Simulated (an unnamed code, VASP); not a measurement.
# One calculation of Ge, two programs

```xyz
2
Lattice="-2.4947 2.4981 1.3719 2.4981 -2.4947 1.3719 2.5089 2.5089 -1.3658" Properties=species:S:1:pos:R:3 pbc="T T T"
Ge    0.0147    5.0065    0.0062
Ge    0.0074    2.5048    0.6891
```

Alike in both runs: task single point; functional LDA; k mesh 14 × 14 × 10; occupations fermi-dirac, width 0.1 eV; no spin polarisation.

|  | VASP | unnamed code |
| --- | --- | --- |
| version | VASP 6.6.1 | unnamed code |
| potentials or method | VASP PAW LDA potentials, release 64 (Ge_d) | plane waves (420 eV) with PAW, scalar-relativistic |
| plane-wave cutoff (eV) | 500 | 420 |
| valence electrons in the cell | 28 | 28 |

```tsv
	VASP	unnamed code	unnamed code less VASP
pressure (GPa)	3.7	3.7	+0.06
traceless stress, the component that is largest in VASP (GPa)	0.52	0.51	-0.006
```

The unnamed code warns that its potentials were made for another functional, while VASP's fit it. LDA's correlation is that of Perdew and Zunger in VASP and of Perdew and Wang (1992) in the unnamed code.
